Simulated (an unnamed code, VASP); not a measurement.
One calculation of InP, two programs

```
CELL_PARAMETERS angstrom
0.00000 2.80364 2.80364
2.80364 0.00000 2.80364
2.80364 2.80364 0.00000
ATOMIC_POSITIONS crystal
In 0.00000 0.00000 0.00000
P 0.50000 0.50000 0.50000
```

Alike in both runs: task single point; functional PBE; k mesh 12 × 12 × 12; occupations gaussian, width 0.1 eV; no spin polarisation.

|  | VASP | unnamed code |
| --- | --- | --- |
| version | VASP 6.6.1 | unnamed code |
| potentials or method | VASP PAW PBE potentials, release 64 (In_d, P) | scalar-relativistic, plane waves, PAW |
| plane-wave cutoff (eV) | 500 | 420 |
| valence electrons in the cell | 18 | 18 |

```tsv
	VASP	unnamed code	unnamed code less VASP
gap on the k mesh at the Fermi level (eV)	none	none	-
pressure (GPa)	-2.6	-2.6	+0.03
```

A gap of «none» marks a metal or a gap that the smearing closes. The functional is the same, so the differences come from potentials, cutoffs and numerics.
